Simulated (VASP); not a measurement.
# GePt2: single point with PBEsol

The system is GePt2.

```
Ge Pt
1.0
     6.68298    0.00000    0.00000
    -3.34149    5.78763    0.00000
     0.00000    0.00000    3.32724
Ge Pt
3 6
Direct
  0.66667 0.33333 0.00000
  0.33333 0.66667 0.00000
  0.00000 0.00000 0.50000
  0.62020 0.00000 0.50000
  0.37980 0.37980 0.50000
  0.00000 0.62020 0.50000
  0.00000 0.28318 0.00000
  0.71682 0.71682 0.00000
  0.28318 0.00000 0.00000
```

```json
{
  "Program": "VASP 6.6.1",
  "Task": "single point",
  "Functional": "PBEsol",
  "Potentials or basis": "VASP PAW PBE potentials, release 64 (Ge_d, Pt)",
  "Cutoff": "520 eV",
  "k mesh": "6 × 6 × 10",
  "Occupations": "gaussian, width 0.1 eV",
  "Spin": "no spin polarisation"
}
```

The pressure is 15.2 GPa, the largest force is 0.004 eV/Å and the band gap on the k mesh is zero (bands 51 and 52 overlap by 1.34 eV).

Forces on the atoms (eV/Å):
```
Ge   0.000  0.000  0.000
Ge   0.000  0.000  0.000
Ge   0.000  0.000  0.000
Pt  -0.004  0.000  0.000
Pt   0.002  0.003  0.000
Pt   0.002 -0.003  0.000
Pt   0.000  0.000  0.000
Pt   0.000  0.000  0.000
Pt   0.000  0.000  0.000
```

Stress tensor (GPa, compression positive):
```
15.27  0.00  0.00
 0.00 15.27  0.00
 0.00  0.00 15.17
```

Levels at points of the mesh, in eV from the Fermi level:
```tsv
k point	band 47	band 48	band 49	band 50	band 51	band 52	band 53	band 54	band 55	band 56
(0.00, 0.00, 0.00)	-1.73	-1.65	-1.33	-1.33	-1.28	-0.98	0.99	2.43	5.30	5.30
(0.50, 0.00, 0.00)	-1.30	-1.24	-1.03	-0.82	-0.47	0.14	1.01	1.03	3.98	4.11
(0.00, 0.00, 0.50)	-1.48	-0.78	-0.78	-0.07	-0.07	1.14	1.27	1.54	1.81	2.20
(0.50, 0.00, 0.50)	-1.38	-1.37	-1.35	-1.00	-0.99	1.42	1.74	2.35	2.76	2.84
```

Run time: 4.5 min on 1 thread of Intel(R) Xeon(R) 6975P-C (Granite Rapids) (shared host), peak memory 0.41 GiB.

Caveat: the cell stands under pressure; the PAW data sets were made with another functional, which shifts forces and pressure a little; spin-orbit coupling is left out, which moves the levels of the heavy elements.
